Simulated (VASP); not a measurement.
Set up this calculation in VASP 6.6.1, as the native input.

* Task: single point
* Functional: PBE
* Potentials or basis: VASP PAW PBE potentials, release 64 (Pd)
* Cutoff: 520 eV
* k mesh: 18 × 18 × 10
* Occupations: gaussian, width 0.1 eV
* Spin: collinear spin
* Starting moments: [0.41, 0.41] μB
* Dipole correction: no
* Further INCAR settings: ALGO = Normal; EDIFF = 1e-07; NBANDS = 21

The structure of Pd lies in POSCAR:

```
Pd
1.0
    2.8041770214      0.0000000000      0.0000000000
   -1.4020885107      2.4284885372      0.0000000000
    0.0000000000      0.0000000000      4.6666201251
Pd
2
Direct
    0.6666666667      0.3333333333      0.7500000000
    0.3333333333      0.6666666667      0.2500000000
```

This isn't the form of Pd at room conditions, which is fcc.

The input as run:

INCAR

```
SYSTEM = Pd
ALGO = Normal ; EDIFF = 1E-7
ENCUT = 520 ; GGA = PE
ISIF = 2 ; ISMEAR = 0
ISPIN = 2 ; LASPH = .True.
LCHARG = .False. ; LMAXMIX = 4
LORBIT = 11 ; LREAL = .False.
LWAVE = .False. ; MAGMOM = 0.41 0.41
NBANDS = 21 ; NELM = 150
PREC = Accurate ; SIGMA = 0.1
```

KPOINTS

```
k-points
0
Gamma
  18 18 10
  0 0 0
```

Potentials or basis: VASP PAW PBE potentials, release 64 (Pd).

The run is started by

```sh
$ cat potpaw_PBE.64/Pd/POTCAR > POTCAR
$ mpirun -np 1 vasp_std > vasp.out
```

It gave:

```yaml
Pressure: -4.7 GPa
Net_moment: 0.75 μB per cell
Site_moments: Pd +0.38 μB
Valence_electrons_inside_the_program's_atomic_spheres: Pd 9.30
```

Caveat: the cell stands under tension.

Run time: 88 s on 1 thread of Intel(R) Xeon(R) 6975P-C (Granite Rapids), on a shared host, peak memory 0.32 GiB.
